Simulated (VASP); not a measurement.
# BeH2 (I4_1/amd) in VASP: settings compared

Aim: see how the results for BeH2 move with the level of theory and the settings. Levels: r2SCAN, PBE. Tasks: single point.

Everything below comes from runs of VASP 6.6.1. Logs are shortened: lines on timing, memory, paths and dates and some standing lists are left out, and cuts for length are marked.

## 1. The cell of the first run

Symmetry: I4_1/amd, No. 141, tetragonal system. Conventional cell: a = 3.212 Å, b = 3.212 Å, c = 6.719 Å, α = 90.00°, β = 90.00°, γ = 90.00°. Within 2.0 Å of Be (site symmetry -4m2) lie 6 H at 1.53 to 1.61 Å. Within 2.0 Å of H (site symmetry 2mm) lie 3 Be at 1.53 to 1.61 Å.

## 2. Single point, r2SCAN

POSCAR

```
BeH2
1.0
   -1.6058905676      1.6058905676      3.3593311084
    1.6058905676     -1.6058905676      3.3593311084
    1.6058905676      1.6058905676     -3.3593311084
Be H
2 4
Direct
    0.7500000000      0.2500000000      0.5000000000
    0.0000000000      0.0000000000      0.0000000000
    0.5220990118      0.0220990118      0.5000000000
    0.7720990118      0.7720990118      0.0000000000
    0.2279009882      0.2279009882      0.0000000000
    0.9779009882      0.4779009882      0.5000000000
```

INCAR.step1

```
  PREC = Accurate
  ENCUT = 660
  ISMEAR = 0
  SIGMA = 0.01
  LREAL = False
  LASPH = True
  NELM = 120
  NBANDS = 13
  GGA = PE
  ALGO = Normal
  EDIFF = 1E-5
  LWAVE = True
  LCHARG = False
  GGA_COMPAT = False
```

INCAR.step2

```
  PREC = Accurate
  ENCUT = 660
  EDIFF = 1E-6
  ISMEAR = 0
  SIGMA = 0.01
  LREAL = False
  LASPH = True
  NELM = 120
  ALGO = Normal
  ISIF = 2
  LWAVE = False
  LCHARG = False
  METAGGA = R2SCAN
  LMIXTAU = True
  NBANDS = 13
  ISTART = 1
  GGA_COMPAT = False
```

KPOINTS

```
Automatic mesh
0
Gamma
  10 10 10
```

Potentials or basis: VASP PAW PBE potentials, release 64 (Be, H).

The run is started by

```console
$ cat potpaw_PBE.64/Be/POTCAR potpaw_PBE.64/H/POTCAR > POTCAR
$ cp INCAR.step1 INCAR
$ mpirun -np 1 vasp_std > vasp.out
$ cp INCAR.step2 INCAR
$ mpirun -np 1 vasp_std > vasp.out
```

OUTCAR:

```text
PREC = Accurate
   ENCUT = 660
   EDIFF = 1E-6
   ISMEAR = 0
   LREAL = False
   LASPH = True
   NELM = 120
   ISIF = 2
   METAGGA = R2SCAN
   ISTART = 1

 ion  position               nearest neighbor table
   1  0.750  0.250  0.500-   3 1.53   6 1.53   5 1.61   4 1.61   4 1.61   5 1.61   2 2.32   2 2.32
                             2 2.32   2 2.32
   2  0.000  0.000  0.000-   4 1.53   5 1.53   3 1.61   6 1.61   3 1.61   6 1.61   1 2.32   1 2.32
                             1 2.32   1 2.32
   3  0.522  0.022  0.500-   1 1.53   2 1.61   2 1.61
   4  0.772  0.772  0.000-   2 1.53   1 1.61   1 1.61
   5  0.228  0.228  0.000-   2 1.53   1 1.61   1 1.61
   6  0.978  0.478  0.500-   1 1.53   2 1.61   2 1.61

  LATTYP: Found a body centered tetragonal cell.
 ALAT       =     3.2117811352
 C/A-ratio  =     2.0918804657

  Lattice vectors:

 A1 = (  -1.6058905676,   1.6058905676,   3.3593311084)
 A2 = (   1.6058905676,  -1.6058905676,   3.3593311084)
 A3 = (   1.6058905676,   1.6058905676,  -3.3593311084)

Analysis of symmetry for initial positions (statically):
=====================================================================
 Subroutine PRICEL returns:
 Original cell was already a primitive cell.

 Routine SETGRP: Setting up the symmetry group for a
 body centered tetragonal supercell.

 Subroutine GETGRP returns: Found 16 space group operations
 (whereof  8 operations were pure point group operations)
 out of a pool of 16 trial point group operations.

The static configuration has the point symmetry D_2d.
 The point group associated with its full space group is D_4h.

Analysis of symmetry for dynamics (positions and initial velocities):
=====================================================================
 Subroutine PRICEL returns:
 Original cell was already a primitive cell.

 Routine SETGRP: Setting up the symmetry group for a
 body centered tetragonal supercell.

 Subroutine GETGRP returns: Found 16 space group operations
 (whereof  8 operations were pure point group operations)
 out of a pool of 16 trial point group operations.

The dynamic configuration has the point symmetry D_2d.
 The point group associated with its full space group is D_4h.

 Subroutine INISYM returns: Found 16 space group operations
 (whereof  8 operations are pure point group operations),
 and found     1 'primitive' translations

[... 112 lines left out ...]
   PSTRESS=    0.0 pullay stress
   NELECT =       8.0000    total number of electrons
   NUPDOWN=      -1.0000    fix difference up-down
   EMIN   =  10.00;   EMAX   =-10.00  energy-range for DOS
   EFERMI =   0.00;   METHOD = LEGACY
   ISMEAR =     0;   SIGMA  =   0.01  broadening in eV -4-tet -1-fermi 0-gaus
   EFERMI_NEDOS =   21; number of points for ismear=-14 and -15
   IALGO  =     38    algorithm
   IMIX   =      4    mixing-type and parameters
     AMIX     =   0.40;   BMIX     =  1.00
     AMIX_MAG =   1.60;   BMIX_MAG =  1.00
  volume/ion in A,a.u.               =       5.78        38.98
  Fermi-wavevector in a.u.,A,eV,Ry     =   1.004284  1.897822 13.722654  1.008587
  Thomas-Fermi vector in A             =   2.136890
   LORBIT       =      0    0 simple, 1 ext, 2 COOP (PROOUT), +10 PAW based schemes
   METAGGA = R2SCAN    functional components
   LHFCALC =     F    Hartree Fock is set to
   AEXX    =    0.0000 exact exchange contribution
   IVDW    =     0    specifies the selected vdW correction
   LEPSILON=     F    determine dielectric tensor
   LRPA    =     F    only Hartree local field effects (RPA)
 non-spin polarized calculation
 Gauss-broadening in eV      SIGMA  =   0.01
  energy-cutoff  :      660.00
  volume of cell :       34.65
 maximum number of plane-waves:      1363
 NGX is ok and might be reduce to    36
   NGX = 17   NGY = 17   NGZ = 17

 number of electron       8.0000000 magnetization

 Free energy of the ion-electron system (eV)
  ---------------------------------------------------
  ext. energy  EPLUGINS =         0.00000000
  ---------------------------------------------------
  free energy    TOTEN  =       -22.23431878 eV

  energy without entropy =      -22.23431878  energy(sigma->0) =      -22.23431878

 E-fermi :   2.0305     XC(G=0):  -9.8148

 val. band max:        1.9647478931   @ k =  -0.4000  -0.4000   0.4000
 cond. band min:       4.7027819332   @ k =   0.5000   0.5000   0.5000
 fundamental gap:      2.7380340401
 Fermi energy:         2.0304775378

 k-point     1 :       0.0000    0.0000    0.0000
  band No.  band energies     occupation
      1      -9.3574      2.00000
      2      -1.0353      2.00000
      3       1.2255      2.00000
      4       1.7655      2.00000
      5       7.2246      0.00000
      6       7.2246      0.00000
      7       7.8774      0.00000
      8       8.4632      0.00000
      9       8.4632      0.00000
     10      14.1092      0.00000
     11      15.0862      0.00000
     12      21.5592      0.00000
     13      21.5592      0.00000
[... 354 lines left out ...]
  band No.  band energies     occupation
      1      -5.3795      2.00000
      2      -4.0217      2.00000
      3      -3.0192      2.00000
      4      -1.6887      2.00000
      5       6.6904      0.00000
      6       8.5843      0.00000
      7       9.4160      0.00000
      8      10.3972      0.00000
      9      13.6801      0.00000
     10      15.9585      0.00000
     11      16.4689      0.00000
     12      17.9579      0.00000
     13      20.2975      0.00000

 [... further k-points ...]
[... 5 lines left out ...]
  --------------------------------------------------------------------------------------
  -------------------------------------------------------------------------------------
  Total        0.0754055      0.0754055      0.0956684      0.0000000      0.0000000      0.0000000
  in kB        3.4863354      3.4863354      4.4231799      0.0000000      0.0000000      0.0000000
  external PRESSURE =       3.7986169 kB  Pullay stress =       0.0000000 kB

 VOLUME and BASIS-vectors are now :
 -----------------------------------------------------------------------------
  energy-cutoff  :      660.00
  volume of cell :       34.65
      direct lattice vectors                 reciprocal lattice vectors
    -1.605890568  1.605890568  3.359331108     0.000000000  0.311353719  0.148839154
     1.605890568 -1.605890568  3.359331108     0.311353719  0.000000000  0.148839154
     1.605890568  1.605890568 -3.359331108     0.311353719  0.311353719  0.000000000

 POSITION                                       TOTAL-FORCE (eV/Angst)
 -----------------------------------------------------------------------------------
     -0.00000      1.60589      1.67967        -0.000000     -0.000000      0.000000
      0.00000      0.00000      0.00000        -0.000000     -0.000000      0.000000
      0.00000      1.60589      0.14848        -0.000000      0.000000     -0.007563
      0.00000      0.00000      5.18747         0.000000     -0.000000     -0.007563
      0.00000      0.00000      1.53119         0.000000     -0.000000      0.007563
      0.00000      1.60589      3.21086        -0.000000      0.000000      0.007563
 -----------------------------------------------------------------------------------
    total drift:                                0.000000     -0.000000      0.000000

  FREE ENERGIE OF THE ION-ELECTRON SYSTEM (eV)
  ---------------------------------------------------
  free  energy   TOTEN  =       -22.2343187763 eV

  energy  without entropy=      -22.2343187763  energy(sigma->0) =      -22.23431878
```

OUTCAR.step1:

```text
PREC = Accurate
   ENCUT = 660
   ISMEAR = 0
   LREAL = False
   LASPH = True
[... 625 lines left out ...]
      0.00000      1.60589      0.14848        -0.000000      0.000000     -0.096264
      0.00000      0.00000      5.18747         0.000000     -0.000000     -0.096264
      0.00000      0.00000      1.53119         0.000000     -0.000000      0.096264
      0.00000      1.60589      3.21086        -0.000000      0.000000      0.096264
 -----------------------------------------------------------------------------------
    total drift:                                0.000000     -0.000000      0.000000

  FREE ENERGIE OF THE ION-ELECTRON SYSTEM (eV)
  ---------------------------------------------------
  free  energy   TOTEN  =       -20.6335290799 eV

  energy  without entropy=      -20.6335290799  energy(sigma->0) =      -20.63352908
```

Run time: 5 min. Hardware: 1 thread of Intel Xeon 8481C, shared host; peak memory 0.24 GiB.

Results:

```
Free energy            : -22.2343 eV
Pressure               : 0.4 GPa
Largest force          : 0.008 eV/Å
Band gap on the k mesh : 2.74 eV (least direct gap 2.76 eV)
```

Forces on the atoms (eV/Å):
```
Be   0.000  0.000  0.000
Be   0.000  0.000  0.000
H    0.000  0.000 -0.008
H    0.000  0.000 -0.008
H    0.000  0.000  0.008
H    0.000  0.000  0.008
```

Stress tensor (GPa, compression positive):
```
0.35 0.00 0.00
0.00 0.35 0.00
0.00 0.00 0.44
```

Caveat: the PAW data sets were made with another functional, which shifts forces and pressure a little. A k mesh can miss the band edges.

## 3. Single point, r2SCAN (5.60 Å³/atom)

This run uses another cell than the first one, of 5.60 Å³/atom.

POSCAR: that of step 2 with these lines changed.

```diff
@@ -2,5 +2,5 @@
 1.0
-   -1.6058905676      1.6058905676      3.3593311084
-    1.6058905676     -1.6058905676      3.3593311084
-    1.6058905676      1.6058905676     -3.3593311084
+   -1.5896683417      1.5896683417      3.3253961508
+    1.5896683417     -1.5896683417      3.3253961508
+    1.5896683417      1.5896683417     -3.3253961508
 Be H
```

INCAR.step1

```
PREC = Accurate
ENCUT = 660
ISMEAR = 0
SIGMA = 0.01
LREAL = F
LASPH = T
NELM = 120
NBANDS = 13
GGA = PE
ALGO = Normal
EDIFF = 1E-5
LWAVE = T
LCHARG = F
GGA_COMPAT = F
```

INCAR.step2

```
PREC = Accurate
ENCUT = 660
EDIFF = 1E-6
ISMEAR = 0
SIGMA = 0.01
LREAL = F
LASPH = T
NELM = 120
ALGO = Normal
ISIF = 2
LWAVE = F
LCHARG = F
METAGGA = R2SCAN
LMIXTAU = T
NBANDS = 13
ISTART = 1
GGA_COMPAT = F
```

KPOINTS is that of step 2.

Potentials or basis: VASP PAW PBE potentials, release 64 (Be, H).

The run is started by

```console
$ cat potpaw_PBE.64/Be/POTCAR potpaw_PBE.64/H/POTCAR > POTCAR
$ cp INCAR.step1 INCAR
$ mpirun -np 1 vasp_std > vasp.out
$ cp INCAR.step2 INCAR
$ mpirun -np 1 vasp_std > vasp.out
```

It took 3.5 min on 1 thread of Intel Xeon 8481C, shared host; peak memory 0.24 GiB.

Results (log left out):

- Free energy: -22.2226 eV
- Pressure: 3.2 GPa
- Largest force: 0.074 eV/Å
- Band gap on the k mesh: 2.72 eV (least direct gap 2.75 eV)

Forces in eV/Å, atoms in the order of the input:
```
Be   0.000  0.000  0.000
Be   0.000  0.000  0.000
H    0.000  0.000 -0.074
H    0.000  0.000 -0.074
H    0.000  0.000  0.074
H    0.000  0.000  0.074
```

Stress tensor (GPa, compression positive):
```
2.88 0.00 0.00
0.00 2.88 0.00
0.00 0.00 3.96
```

Levels at points of the mesh, in eV from the valence-band top:
| k point | band 1 | band 2 | band 3 | band 4 | band 5 | band 6 | band 7 | band 8 |
| --- | --- | --- | --- | --- | --- | --- | --- | --- |
| (0.00, 0.00, 0.00) | -11.56 | -3.07 | -0.75 | -0.20 | 5.31 | 5.31 | 5.96 | 6.56 |
| (0.50, 0.00, 0.00) | -8.19 | -7.51 | -4.54 | -1.03 | 4.98 | 6.90 | 9.01 | 9.30 |
| (0.50, 0.50, 0.00) | -5.83 | -5.83 | -5.32 | -5.32 | 3.95 | 3.95 | 9.78 | 9.78 |
| (0.50, 0.50, 0.50) | -8.86 | -8.86 | -0.02 | -0.02 | 2.72 | 2.72 | 12.61 | 12.61 |

Caveat: the cell stands under pressure; the PAW data sets were made with another functional, which shifts forces and pressure a little. A k mesh can miss the band edges.

(Continued in part 2 of 2.)
